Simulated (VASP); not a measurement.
Here is a VASP 6.6.1 calculation.

The input INCAR:

```
PREC = Accurate
ENCUT = 520
EDIFF = 1E-6
ISMEAR = -1
SIGMA = 0.01
LREAL = Auto
LASPH = True
NELM = 120
ALGO = Normal
ISIF = 2
LWAVE = False
LCHARG = True
GGA = PE
LELF = True
LVHAR = True
NBANDS = 83
NELECT = 122.0
GGA_COMPAT = False
```

File KPOINTS:

```
Automatic mesh
0
Gamma
  1 1 1
```

POSCAR

```
Si16C15
1.0
   -4.3797050000      4.3797050000     -4.3797050000
    4.3797050000      4.3797050000      4.3797050000
    4.3797050000     -4.3797050000     -4.3797050000
Si C
16 15
Direct
    0.0196166180      0.0029486004      0.7588027047
   -0.0063169780      0.2506235009      0.5065109408
   -0.0062151446      0.5060379637      0.2512364417
    0.0200925633      0.7589663002      0.0038813116
    0.2509659897      0.0009217516      0.4869958136
    0.2509648481      0.2891595439      0.2898445215
    0.2509661039      0.4863305862      0.0014274934
    0.2509666747      0.7427903249      0.7434504150
    0.4818386170     -0.0101592459      0.2347542814
    0.4823161606      0.2342985429     -0.0098476952
    0.5082480441      0.5079063544      0.7637931094
    0.5081464391      0.7632185273      0.5084174619
    0.7405699699     -0.0022547181     -0.0016243103
    0.7509767210      0.2510650832      0.7516148919
    0.7613645211      0.5081435850      0.5087737644
    0.7509548018      0.7510549226      0.2516035897
    0.2509657614      0.0868137238      0.0880736260
   -0.0039242369      0.2397226526      0.7561989906
   -0.0028495070      0.4969326701      0.4974884153
   -0.0038924996      0.7556323999      0.2403990680
    0.2509663322     -0.0146108014      0.7265232476
    0.2509654189      0.2607021477      0.5177460582
    0.2509654189      0.5169288799      0.2611480682
    0.2509662180      0.7256413389     -0.0141281205
    0.5058243649      0.0104904326      0.4952574431
    0.5058562163      0.4946129933      0.0110886464
    0.5047814864      0.7507478243      0.7513035695
    0.7482429753      0.0037455719      0.2482623830
    0.7483363606      0.2477727381      0.0043831719
    0.7536883192      0.5064677872      0.7509848266
    0.7535955047      0.7504021390      0.5070124586
```

Potentials or basis: VASP PAW PBE potentials, release 64 (Si, C).

Launch:

```console
$ cat potpaw_PBE.64/Si/POTCAR potpaw_PBE.64/C/POTCAR > POTCAR
$ mpirun -np 1 vasp_gam > vasp.out
```

(1) Estimate the largest force.

Results:

(1) 0.032 eV/Å.

Caveat: the k points lie up to 1.01 Å⁻¹ apart, too coarse for converged energies, forces and pressures; the cell carries a net charge on a neutralising background, which shifts energy and pressure.

The PBE single point behind this (31 atoms in its input) needed 82 s of wall time on one MPI rank of Intel Xeon 8481C. The host was shared, so the time is rough.
